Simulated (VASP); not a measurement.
Write the native input for VASP 6.6.1 that does the following.

```
Task                   : single point
Functional             : LDA
Potentials or basis    : VASP PAW LDA potentials, release 64 (Ag, Br)
Cutoff                 : 500 eV
k mesh                 : 6 × 6 × 6
Occupations            : gaussian, width 0.01 eV
Spin                   : no spin polarisation
Dipole correction      : no
Further INCAR settings : ALGO = Normal; EDIFF = 1e-06; NBANDS = 16
```

The structure of AgBr lies in POSCAR:

```
AgBr
1.0
    0.0000000000      2.8927333262      2.8927333262
    2.8927333262      0.0000000000      2.8927333262
    2.8927333262      2.8927333262      0.0000000000
Ag Br
1 1
Direct
    0.0000000000      0.0000000000      0.0000000000
    0.5000000000      0.5000000000      0.5000000000
```

The input as run:

INCAR

```
  PREC = Accurate
  ENCUT = 500
  EDIFF = 1E-6
  ISMEAR = 0
  SIGMA = 0.01
  LREAL = False
  LASPH = True
  NELM = 120
  ALGO = Normal
  ISIF = 2
  LWAVE = False
  LCHARG = True
  LELF = True
  LVHAR = True
  NBANDS = 16
  GGA_COMPAT = False
```

KPOINTS

```
regular mesh
0
Gamma
  6 6 6
```

Potentials or basis: VASP PAW LDA potentials, release 64 (Ag, Br).

The run is started by

```console
$ cat potpaw_LDA.64/Ag/POTCAR potpaw_LDA.64/Br/POTCAR > POTCAR
$ mpirun -np 1 vasp_std > vasp.out
```

Results of the run:

| Item | Value |
| --- | --- |
| Pressure | -5.0 GPa |
| Band gap on the k mesh | 0.41 eV (least direct gap 2.26 eV) |

Caveat: the cell stands under tension; semilocal functionals underestimate gaps, and a narrow one can read as zero.

It took 10 s on 1 thread of Intel(R) Xeon(R) Platinum 8375C CPU @ 2.90GHz (Ice Lake), on a shared host, peak memory 0.15 GiB.
